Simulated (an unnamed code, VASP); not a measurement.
## Ca in VASP and in the unnamed code

The input INCAR:

```
SYSTEM = Ca
PREC     = Accurate       ! precision mode
ENCUT    = 520            ! plane-wave cutoff, eV
EDIFF    = 1E-6           ! SCF threshold, eV
ISMEAR   = 0              ! smearing method
SIGMA    = 0.1            ! smearing width, eV
LREAL    = .FALSE.        ! projectors in reciprocal space
LASPH    = .TRUE.         ! aspherical terms in the spheres
NELM     = 100            ! most SCF steps
ALGO     = Normal         ! electronic algorithm
ISIF     = 2              ! what is computed and relaxed
LWAVE    = .FALSE.        ! write WAVECAR
LCHARG   = .FALSE.        ! write CHGCAR
LDIPOL   = .TRUE.       
IDIPOL   = 3            
DIPOL    = 0.5 0.5 0.500
GGA      = PS             ! functional
NBANDS   = 33             ! bands
```

The input KPOINTS:

```
regular mesh
0
G
  9 9 1
  0 0 0
```

File POSCAR:

```
Ca
1.0
    3.8570176947      0.0000000000      0.0000000000
   -1.9285088473      3.3402753064      0.0000000000
    0.0000000000      0.0000000000     27.5969670411
Ca
5
Direct
    0.6666666667      0.3333333333      0.2717689951
    0.3333333333      0.6666666667      0.3858844975
    0.0000000000      0.0000000000      0.5000000000
    0.6666666667      0.3333333333      0.6141155025
    0.3333333333      0.6666666667      0.7282310049
```

Input for the unnamed code:

```yaml
crystal:
  lattice:
    - [3.8570176947, 0.0, 0.0]
    - [-1.9285088473, 3.3402753064, 0.0]
    - [0.0, 0.0, 27.5969670411]
  atoms:
    - { symbol: Ca, position: [0.6666666667, 0.3333333333, 0.2717689951] }
    - { symbol: Ca, position: [0.3333333333, 0.6666666667, 0.3858844975] }
    - { symbol: Ca, position: [0.0, 0.0, 0.5] }
    - { symbol: Ca, position: [0.6666666667, 0.3333333333, 0.6141155025] }
    - { symbol: Ca, position: [0.3333333333, 0.6666666667, 0.7282310049] }
basis:
  ecutwfc: 420
kpoints:
  mp_grid: { grid: [9, 9, 1] }
hamiltonian:
  xc: pbesol
scf:
  occupations: { method: gaussian, width: 0.1 }
output:
  forces: true
  stress: true
  eigenvalues: true
  write_density: true
  write_potential: true
  elf: true
  volumetric_format: npy
efield:
  axis: 3
  dipole_correction: true
```

Alike in both runs: task single point; functional PBEsol; k mesh 9 × 9 × 1; occupations gaussian, width 0.1 eV; no spin polarisation.

```csv
,VASP,unnamed code
version,VASP 6.6.1,unnamed code
potentials or method,"VASP PAW PBE potentials, release 64 (Ca_sv)","scalar-relativistic, plane waves, PAW"
plane-wave cutoff (eV),520,420
valence electrons in the cell,50,50
```

The unnamed code gave:

* gap on the k mesh at the Fermi level (eV): none
* rms of the force components (eV/Å): 0.036

Q: Estimate VASP's values.

A: gap on the k mesh at the Fermi level (eV): none; rms of the force components (eV/Å): 0.035.

VASP's potentials were made for PBE, not for PBEsol. Atom by atom the forces differ by 0.001 eV/Å (rms over components). A gap of «none» marks a metal or a gap that the smearing closes. The unnamed code's warnings: vacuum density over bound, xc potential rough in thin density.

How long it took:

|  | VASP | unnamed code |
| --- | --- | --- |
| wall time | not given | 8.4 s |
| run on | 1 core | 1 thread |
| processor | Intel Xeon Platinum 8259CL (Skylake/Cascade Lake) | Intel Xeon 6975P-C (Granite Rapids) |
| launch command | `mpirun -np 1 vasp_std > vasp.out` | `dft run input.yaml --threads 1 --pin off --max-ram 2560MiB --backend cpu --events-out ev --progress --plain --runs-dir out` |

Each run was timed once on a shared host, so it is rough. A time includes anything else that the run computed. The unnamed code was a development build.
